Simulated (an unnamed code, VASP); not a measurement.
## One calculation of In2SbAs, two programs

INCAR

```
  PREC = Accurate
  ENCUT = 500
  EDIFF = 1E-6
  ISMEAR = 0
  SIGMA = 0.1
  LREAL = False
  LASPH = True
  NELM = 120
  ALGO = Normal
  ISIF = 2
  LWAVE = False
  LCHARG = False
  GGA = PE
  NBANDS = 26
  GGA_COMPAT = False
```

File KPOINTS:

```
Automatic mesh
0
Gamma
  16 8 8
```

Contents of POSCAR:

```
In2SbAs
1.0
    3.0037744276      0.0000000000      0.0000000000
    0.0000000000      6.0311032654      0.0000000000
    0.0000000000      0.0000000000      6.2291621063
In Sb As
2 1 1
Direct
    0.0000000000      0.0000000000     -0.0358228398
    0.0000000000      0.0000000000      0.4596665055
    0.0000000000      0.5000000000      0.8771767791
    0.0000000000      0.5000000000      0.4489795551
```

Input for the unnamed code:

```yaml
crystal:
  lattice:
    - [3.0037744276, 0.0, 0.0]
    - [0.0, 6.0311032654, 0.0]
    - [0.0, 0.0, 6.2291621063]
  atoms:
    - { symbol: In, position: [0.0, 0.0, -0.0358228398] }
    - { symbol: In, position: [0.0, 0.0, 0.4596665055] }
    - { symbol: Sb, position: [0.0, 0.5, 0.8771767791] }
    - { symbol: As, position: [0.0, 0.5, 0.4489795551] }
basis:
  ecutwfc: 420
kpoints:
  mp_grid: { grid: [16, 8, 8] }
hamiltonian:
  xc: pbe
scf:
  occupations: { method: gaussian, width: 0.1 }
  convergence: { dr2_threshold: 1.0e-09 }
output:
  forces: true
  eigenvalues: true
  stress: true
```

Alike in both runs: task single point; functional PBE; k mesh 16 × 8 × 8; occupations gaussian, width 0.1 eV; no spin polarisation.

|  | VASP | unnamed code |
| --- | --- | --- |
| version | VASP 6.6.1 | unnamed code |
| potentials or method | VASP PAW PBE potentials, release 64 (In_d, Sb, As) | scalar-relativistic, plane waves, PAW |
| plane-wave cutoff (eV) | 500 | 420 |
| valence electrons in the cell | 36 | 56 |

VASP gave:

```
gap on the k mesh at the Fermi level (eV)                     : none
pressure (GPa)                                                : 0.0
traceless stress, the component that is largest in VASP (GPa) : -0.07
rms of the force components (eV/Å)                            : 0.014
```

**Question.** Estimate the unnamed code's values.

**Answer.** gap on the k mesh at the Fermi level (eV): none; pressure (GPa): 0.0; traceless stress, the component that is largest in VASP (GPa): -0.03; rms of the force components (eV/Å): 0.002.

Atom by atom the forces differ by 0.011 eV/Å (rms over components). A gap of «none» marks a metal or a gap that the smearing closes. VASP's potentials hold 36 valence electrons a cell and the unnamed code's 56, so a difference there can come from the potentials and not from the codes. The unnamed code's warnings: stress scf threshold loose.

Spin-orbit coupling is off throughout.

Run times:

- unnamed code: 177 s of wall time on 1 thread of an Intel Xeon at 2.5 GHz (Skylake/Cascade Lake), started by `dft run input.yaml --threads 1 --pin off --max-ram 2560MiB --backend cpu --events-out ev --progress --plain --runs-dir out`.

Each time is that of a single run on a host shared with other jobs, which can slow it. A time includes anything else that the run computed. The unnamed code was a development build. These times show the scale of the cost.
